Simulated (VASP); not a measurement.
Set up this calculation in VASP 6.6.1, as the native input.

- Task: single point
- Functional: PBE
- Potentials or basis: VASP PAW PBE potentials, release 64 (Si)
- Cutoff: 520 eV
- k mesh: 10 × 10 × 10
- Occupations: gaussian, width 0.05 eV
- Spin: no spin polarisation
- Dipole correction: no
- Further INCAR settings: ALGO = Normal; EDIFF = 1e-06; NBANDS = 16

The structure of Si lies in POSCAR:

```
Si
1.0
   -3.3455832176      3.3455832176      1.9304179803
    3.3455832176     -3.3455832176      1.9304179803
    3.3455832176      3.3455832176     -1.9304179803
Si
4
Direct
    0.1725496441      0.1725496441      0.3572210152
    0.8153286288      0.8153286288      0.6427789848
    0.1846713712      0.8274503559      0.0000000000
    0.8274503559      0.1846713712      0.0000000000
```

This cell differs from its parent crystal: atoms displaced along a vibrational mode.

The input as run:

INCAR

```
PREC = Accurate
ENCUT = 520
EDIFF = 1E-6
ISMEAR = 0
SIGMA = 0.05
LREAL = F
LASPH = T
NELM = 100
ALGO = Normal
ISIF = 2
LWAVE = F
LCHARG = F
GGA = PE
NBANDS = 16
```

KPOINTS

```
regular mesh
0
Gamma
  10 10 10
```

Potentials or basis: VASP PAW PBE potentials, release 64 (Si).

Command:

```console
$ cat potpaw_PBE.64/Si/POTCAR > POTCAR
$ mpirun -np 1 vasp_std > vasp.out
```

Results of the run:

| Item | Value |
| --- | --- |
| Pressure | -0.1 GPa |
| Largest force | 0.052 eV/Å |
| Band gap on the k mesh | 0.40 eV (least direct gap 0.45 eV) |

Caveat: the cell differs from its parent crystal (atoms displaced along a vibrational mode).

Run time: 2.3 min on 1 thread of Intel Xeon 6975P-C, with other jobs on the host, peak memory 0.28 GiB.
